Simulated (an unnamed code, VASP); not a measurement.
## Cu3O2 in VASP and in the unnamed code

```
CELL_PARAMETERS angstrom
2.96300 1.71069 2.19579
-2.96300 1.71069 2.19579
0.00000 -3.42138 2.19579
ATOMIC_POSITIONS crystal
Cu 0.50000 0.00000 0.00000
Cu 0.00000 0.50000 0.00000
Cu 0.00000 0.00000 0.50000
O 0.26297 0.26297 0.26297
O 0.73703 0.73703 0.73703
```

Alike in both runs: task single point; functional PBE; k mesh 6 × 6 × 6; occupations gaussian, width 0.1 eV; collinear spin.

|  | VASP | unnamed code |
| --- | --- | --- |
| version | VASP 6.6.1 | unnamed code |
| potentials or method | VASP PAW PBE potentials, release 64 (Cu, O) | scalar-relativistic, plane waves, PAW |
| plane-wave cutoff (eV) | 520 | 420 |
| valence electrons in the cell | 45 | 69 |

The unnamed code gave:

```
gap on the k mesh at the Fermi level (eV)                     : none
pressure (GPa)                                                : 0.1
traceless stress, the component that is largest in VASP (GPa) : -0.14
rms of the force components (eV/Å)                            : 0.004
net moment per atom (μB)                                      : 0.14
size of the moment on the site where the two differ most (μB) : 0.16
```

Estimate VASP's values.

gap on the k mesh at the Fermi level (eV): none; pressure (GPa): 0.9; traceless stress, the component that is largest in VASP (GPa): -0.68; rms of the force components (eV/Å): 0.034; net moment per atom (μB): 0.14; size of the moment on the site where the two differ most (μB): 0.17.

Site moments also hang on the region over which each program counts them. Atom by atom the forces differ by 0.030 eV/Å (rms over components). A gap of «none» marks a metal or a gap that the smearing closes. With one functional, cell and mesh, what is left measures potentials, basis and numerics. VASP's potentials hold 45 valence electrons a cell and the unnamed code's 69, so a difference there can come from the potentials and not from the codes.

How long it took:

- unnamed code: 19 s of wall time on 1 thread of an Intel Xeon Platinum 8488C (Sapphire Rapids), started by `dft run input.yaml --threads 1 --pin off --max-ram 3072MiB --backend cpu --events-out ev --progress --plain --runs-dir out`.

Each time is that of a single run on a shared host, so it is rough. A time includes anything else that the run computed. The unnamed code was a development build. These times show the scale of the cost.
